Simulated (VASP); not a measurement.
# MnCl3F in VASP: single point with r2SCAN

Aim: the single point of MnCl3F with r2SCAN.

All numbers are computed with VASP 6.6.1; they aren't measurements. Logs are shortened: lines on timing, memory, paths and dates and some standing lists are left out, and cuts for length are marked.

## (1) The cell of the first run

The typed cell holds 10 atoms: a = 6.443 Å, b = 6.443 Å, c = 5.369 Å, α = 90.00°, β = 90.00°, γ = 60.00°.

## (2) Single point, r2SCAN

Input file POSCAR:

```
MnCl3F
1.0
    3.2215280700      5.5798465200      0.0000000000
   -3.2215280700      5.5798465200      0.0000000000
    0.0000000000      0.0000000000      5.3690644500
Cl F Mn
6 2 2
Direct
    0.1590000000      0.1590000000      0.2500000000
    0.8410000000      0.3180000000      0.7500000000
    0.6820000000      0.1590000000      0.2500000000
    0.8410000000      0.8410000000      0.7500000000
    0.1590000000      0.6820000000      0.2500000000
    0.3180000000      0.8410000000      0.7500000000
    0.3333000000      0.3334000000      0.7500000000
    0.6666000000      0.6667000000      0.2500000000
    0.0000000000      0.0000000000      0.0000000000
    0.0000000000      0.0000000000      0.5000000000
```

Input file INCAR.step1:

```
SYSTEM = MnCl3F
PREC = Accurate
ENCUT = 520
ISMEAR = -5
SIGMA = 0.1
LREAL = .False.
LASPH = .True.
NELM = 100
LMAXMIX = 4
NBANDS = 52
GGA = PE
ALGO = Normal
EDIFF = 1E-4
LWAVE = .True.
LCHARG = .False.
```

Input file INCAR.step2:

```
SYSTEM = MnCl3F
PREC = Accurate
ENCUT = 520
EDIFF = 1E-6
ISMEAR = -5
SIGMA = 0.1
LREAL = .False.
LASPH = .True.
NELM = 100
ALGO = Normal
ISIF = 2
LWAVE = .False.
LCHARG = .False.
LMAXMIX = 4
METAGGA = R2SCAN
LMIXTAU = .True.
LORBIT = 11
NBANDS = 52
ISTART = 1
```

Input file KPOINTS:

```
regular mesh
0
Gamma
  5 5 5
  0 0 0
```

Potentials or basis: VASP PAW PBE potentials, release 64 (Cl, F, Mn_pv).

On the command line:

```bash
> cat potpaw_PBE.64/Cl/POTCAR potpaw_PBE.64/F/POTCAR potpaw_PBE.64/Mn_pv/POTCAR > POTCAR
> cp INCAR.step1 INCAR
> mpirun -np 1 vasp_std > vasp.out
> cp INCAR.step2 INCAR
> mpirun -np 1 vasp_std > vasp.out
```

OUTCAR:

```text
SYSTEM = MnCl3F
   PREC = Accurate
   ENCUT = 520
   EDIFF = 1E-6
   ISMEAR = -5
   LREAL = .False.
   LASPH = .True.
   NELM = 100
   ISIF = 2
   METAGGA = R2SCAN
   LORBIT = 11
   ISTART = 1

 ion  position               nearest neighbor table
   1  0.159  0.159  0.250-   9 2.22  10 2.22
   2  0.841  0.318  0.750-   9 2.22  10 2.22
   3  0.682  0.159  0.250-   9 2.22  10 2.22
   4  0.841  0.841  0.750-   9 2.22  10 2.22
   5  0.159  0.682  0.250-   9 2.22  10 2.22
   6  0.318  0.841  0.750-   9 2.22  10 2.22
   7  0.333  0.333  0.750-
   8  0.667  0.667  0.250-
   9  0.000  0.000  0.000-   1 2.22   4 2.22   3 2.22   2 2.22   5 2.22   6 2.22  10 2.68  10 2.68

  10  0.000  0.000  0.500-   1 2.22   4 2.22   3 2.22   2 2.22   5 2.22   6 2.22   9 2.68   9 2.68

  LATTYP: Found a hexagonal cell.
 ALAT       =     6.4430528705
 C/A-ratio  =     0.8333106305

  Lattice vectors:

 A1 = (   3.2215280700,  -5.5798465200,   0.0000000000)
 A2 = (   3.2215280700,   5.5798465200,   0.0000000000)
 A3 = (   0.0000000000,   0.0000000000,   5.3690644500)

Analysis of symmetry for initial positions (statically):
=====================================================================
 Subroutine PRICEL returns:
 Original cell was already a primitive cell.

 Routine SETGRP: Setting up the symmetry group for a
 hexagonal supercell.

 Subroutine GETGRP returns: Found  4 space group operations
 (whereof  2 operations were pure point group operations)
 out of a pool of 24 trial point group operations.

The static configuration has the point symmetry C_2 .
 The point group associated with its full space group is C_2v.

Analysis of symmetry for dynamics (positions and initial velocities):
=====================================================================
 Subroutine PRICEL returns:
 Original cell was already a primitive cell.

 Routine SETGRP: Setting up the symmetry group for a
 hexagonal supercell.

 Subroutine GETGRP returns: Found  4 space group operations
 (whereof  2 operations were pure point group operations)
 out of a pool of 24 trial point group operations.

The dynamic configuration has the point symmetry C_2 .
 The point group associated with its full space group is C_2v.

 Subroutine INISYM returns: Found  4 space group operations
 (whereof  2 operations are pure point group operations),
 and found     1 'primitive' translations

----------------------------------------------------------------------------------------

                                     Primitive cell

  volume of cell :     193.0247

  direct lattice vectors                    reciprocal lattice vectors
     3.221528070  5.579846520  0.000000000     0.155205849  0.089608199  0.000000000
    -3.221528070  5.579846520  0.000000000    -0.155205849  0.089608199  0.000000000
     0.000000000  0.000000000  5.369064450     0.000000000  0.000000000  0.186252188

  length of vectors
     6.443052871  6.443052871  5.369064450     0.179216308  0.179216308  0.186252188

  position of ions in fractional coordinates (direct lattice)
     0.159000000  0.159000000  0.250000000
     0.841000000  0.318000000  0.750000000
     0.682000000  0.159000000  0.250000000
     0.841000000  0.841000000  0.750000000
     0.159000000  0.682000000  0.250000000
     0.318000000  0.841000000  0.750000000
     0.333300000  0.333400000  0.750000000
     0.666600000  0.666700000  0.250000000
     0.000000000  0.000000000  0.000000000
     0.000000000  0.000000000  0.500000000

  ion indices of the primitive-cell ions
   primitive index   ion index
                 1           1
                 2           2
                 3           3
                 4           4
                 5           5
                 6           6
                 7           7
                 8           8
                 9           9
                10          10

----------------------------------------------------------------------------------------

 KPOINTS: regular mesh

Automatic generation of k-mesh.
 Grid dimensions read from file:
 generate k-points for:    5    5    5

 Generating k-lattice:

  Cartesian coordinates                     Fractional coordinates (reciprocal lattice)
     0.031041170  0.017921640  0.000000000     0.200000000 -0.000000000  0.000000000
    -0.031041170  0.017921640  0.000000000    -0.000000000  0.200000000  0.000000000
     0.000000000  0.000000000  0.037250438     0.000000000  0.000000000  0.200000000

  Length of vectors
     0.035843262  0.035843262  0.037250438

  Shift w.r.t. Gamma in fractional coordinates (k-lattice)
     0.000000000  0.000000000  0.000000000

 TETIRR: Found    189 inequivalent tetrahedra from      750

 Subroutine IBZKPT returns following result:
 ===========================================

 Found     27 irreducible k-points:

 Following reciprocal coordinates:
            Coordinates               Weight
  0.000000  0.000000  0.000000      1.000000
  0.200000 -0.000000  0.000000      4.000000
  0.200000  0.200000  0.000000      2.000000
  0.400000  0.000000  0.000000      4.000000
  0.400000  0.400000  0.000000      2.000000
  0.400000  0.200000  0.000000      4.000000
[... 16 lines left out ...]
  0.400000  0.400000  0.400000      4.000000
  0.400000  0.200000  0.400000      8.000000
 [... further k-points ...]
   k-points           NKPTS =     27   k-points in BZ     NKDIM =     27   number of bands    NBANDS=     52
   number of dos      NEDOS =    301   number of ions     NIONS =     10
   total plane-waves  NPLWV =  92160
   dimension x,y,z NGX =    48 NGY =   48 NGZ =   40
   dimension x,y,z NGXF=    96 NGYF=   96 NGZF=   80
   ions per type =               6   2   2
   NGX,Y,Z   is equivalent  to a cutoff of  12.39, 12.39, 12.39 a.u.
   NGXF,Y,Z  is equivalent  to a cutoff of  24.77, 24.77, 24.77 a.u.
 SYSTEM =  MnCl3F
   PREC   = accura    normal or accurate (medium, high low for compatibility)
   ISTART =      1    job   : 0-new  1-cont  2-samecut
   ICHARG =      0    charge: 1-file 2-atom 10-const
   ISPIN  =      1    spin polarized calculation?
   LNONCOLLINEAR =      F non collinear calculations
   LSORBIT =      F    spin-orbit coupling
   LASPH  =      T    aspherical Exc in radial PAW
   ENCUT  =  520.0 eV  38.22 Ry    6.18 a.u.  11.98 11.98  9.98*2*pi/ulx,y,z
   NELM   =    100;   NELMIN=  2; NELMDL=  0     # of ELM steps
   EDIFF  = 0.1E-05   stopping-criterion for ELM
   LREAL  =      F    real-space projection
   EDIFFG = 0.1E-04   stopping-criterion for IOM
   NSW    =      0    number of steps for IOM
   IBRION =     -1    ionic relax: 0-MD 1-quasi-New 2-CG
   NFREE  =      0    steps in history (QN), initial steepest desc. (CG)
   ISIF   =      2    stress and relaxation
   ISYM   =      2    0-nonsym 1-usesym 2-fastsym
   POTIM  = 0.5000    time-step for ionic-motion
   TEBEG  =    0.0;   TEEND  =   0.0 temperature during run
   PSTRESS=    0.0 pullay stress
   NELECT =      82.0000    total number of electrons
   NUPDOWN=      -1.0000    fix difference up-down
   EMIN   =  10.00;   EMAX   =-10.00  energy-range for DOS
   EFERMI =   0.00;   METHOD = LEGACY
   ISMEAR =    -5;   SIGMA  =   0.10  broadening in eV -4-tet -1-fermi 0-gaus
   EFERMI_NEDOS =   21; number of points for ismear=-14 and -15
   IALGO  =     38    algorithm
   IMIX   =      4    mixing-type and parameters
     AMIX     =   0.40;   BMIX     =  1.00
     AMIX_MAG =   1.60;   BMIX_MAG =  1.00
  volume/ion in A,a.u.               =      19.30       130.26
  Fermi-wavevector in a.u.,A,eV,Ry     =   1.230671  2.325630 20.606708  1.514550
  Thomas-Fermi vector in A             =   2.365510
   LORBIT       =     11    0 simple, 1 ext, 2 COOP (PROOUT), +10 PAW based schemes
   METAGGA = R2SCAN    functional components
   LHFCALC =     F    Hartree Fock is set to
   AEXX    =    0.0000 exact exchange contribution
   IVDW    =     0    specifies the selected vdW correction
   LEPSILON=     F    determine dielectric tensor
   LRPA    =     F    only Hartree local field effects (RPA)
 non-spin polarized calculation
 Fermi weights with tetrahedron method with Bloechl corrections
  energy-cutoff  :      520.00
  volume of cell :      193.02
 maximum number of plane-waves:      5217
   NGX = 23   NGY = 23   NGZ = 19

 number of electron      82.0000024 magnetization

 Free energy of the ion-electron system (eV)
  ---------------------------------------------------
  ext. energy  EPLUGINS =         0.00000000
  ---------------------------------------------------
  free energy    TOTEN  =       -78.06248860 eV

  energy without entropy =      -78.06248860  energy(sigma->0) =      -78.06248860

 E-fermi :   0.9617     XC(G=0):  -9.7145

 val. band max:        0.9674511803   @ k =   0.0000   0.0000   0.4000
 cond. band min:       0.9521780776   @ k =   0.4000   0.4000   0.4000
 fundamental gap:     -0.0152731027
 Fermi energy:         0.9617155767

 k-point     1 :       0.0000    0.0000    0.0000
  band No.  band energies     occupation
      1     -49.4329      2.00000
      2     -49.2321      2.00000
      3     -49.1908      2.00000
      4     -49.1904      2.00000
      5     -49.1658      2.00000
      6     -49.1654      2.00000
[... 44 lines left out ...]
     51       9.6179      0.00000
     52      10.4600      0.00000
[... 1263 lines left out ...]
     51      10.5954      0.00000
     52      10.8992      0.00000

 [... further k-points ...]

------------------------ aborting loop because EDIFF is reached ----------------------------------------

  FORCE on cell =-STRESS in cart. coord.  units (eV):
  Direction    XX          YY          ZZ          XY          YZ          ZX
  --------------------------------------------------------------------------------------
  -------------------------------------------------------------------------------------
  Total       -2.0663683     -2.0261270     -0.7255554      0.0000000      0.0000000      0.0000000
  in kB      -17.1516350    -16.8176174     -6.0223829      0.0000000      0.0000000      0.0000000
  external PRESSURE =     -13.3305451 kB  Pullay stress =       0.0000000 kB

 VOLUME and BASIS-vectors are now :
 -----------------------------------------------------------------------------
  energy-cutoff  :      520.00
  volume of cell :      193.02
      direct lattice vectors                 reciprocal lattice vectors
     3.221528070  5.579846520  0.000000000     0.155205849  0.089608199  0.000000000
    -3.221528070  5.579846520  0.000000000    -0.155205849  0.089608199  0.000000000
     0.000000000  0.000000000  5.369064450     0.000000000  0.000000000  0.186252188

 POSITION                                       TOTAL-FORCE (eV/Angst)
 -----------------------------------------------------------------------------------
      0.00000      1.77439      1.34227        -0.001114     -0.024784     -0.000000
      1.68486      6.46704      4.02680         0.022326     -0.014425      0.000000
      1.68486      4.69265      1.34227         0.022326      0.014425      0.000000
      0.00000      9.38530      4.02680        -0.001114      0.024784      0.000000
     -1.68486      4.69265      1.34227        -0.021083      0.011354      0.000000
     -1.68486      6.46704      4.02680        -0.021083     -0.011354     -0.000000
     -0.00032      3.72008      4.02680         0.000449      0.000463      0.000000
     -0.00032      7.43961      1.34227         0.000449     -0.000463      0.000000
      0.00000      0.00000      0.00000        -0.000578      0.000000      0.000000
      0.00000      0.00000      2.68453        -0.000578      0.000000      0.000000
 -----------------------------------------------------------------------------------
    total drift:                                0.003212     -0.000000     -0.000000

  FREE ENERGIE OF THE ION-ELECTRON SYSTEM (eV)
  ---------------------------------------------------
  free  energy   TOTEN  =       -78.0624885975 eV

  energy  without entropy=      -78.0624885975  energy(sigma->0) =      -78.06248860

 total charge

# of ion       s       p       d       tot
------------------------------------------
    1        1.629   3.469   0.000   5.098
    2        1.629   3.468   0.000   5.097
    3        1.629   3.468   0.000   5.097
    4        1.629   3.469   0.000   5.098
    5        1.629   3.469   0.000   5.097
    6        1.629   3.469   0.000   5.097
    7        1.746   4.222   0.000   5.968
    8        1.746   4.222   0.000   5.968
    9        0.335   6.379   5.070  11.784
   10        0.335   6.379   5.070  11.784
--------------------------------------------------
tot         13.934  42.013  10.140  66.088
```

Run time: 25 min. Hardware: 1 thread of Intel Xeon 6975P-C (Granite Rapids), shared host; peak memory 0.48 GiB.

Results:

| Property | Result |
| --- | --- |
| Free energy | -78.0625 eV |
| Pressure | -1.3 GPa |
| Largest force | 0.027 eV/Å |
| Band gap on the k mesh | zero (bands 41 and 42 overlap by 0.02 eV) |
| Valence electrons inside the program's atomic spheres | Cl 5.10; F 5.97; Mn 11.78 |

Forces in eV/Å, atoms in the order of the input:
```
Cl  -0.001 -0.025  0.000
Cl   0.022 -0.014  0.000
Cl   0.022  0.014  0.000
Cl  -0.001  0.025  0.000
Cl  -0.021  0.011  0.000
Cl  -0.021 -0.011  0.000
F    0.000  0.000  0.000
F    0.000  0.000  0.000
Mn  -0.001  0.000  0.000
Mn  -0.001  0.000  0.000
```

Stress tensor (GPa, compression positive):
```
-1.72  0.00  0.00
 0.00 -1.68  0.00
 0.00  0.00 -0.60
```

Caveat: the PAW data sets were made with another functional, which shifts forces and pressure a little; the run has no spin polarisation; semilocal functionals often make such compounds metallic where correlation or magnetic order opens a gap, which also shifts bond lengths; tetrahedron occupations give inexact forces and stress in metals.
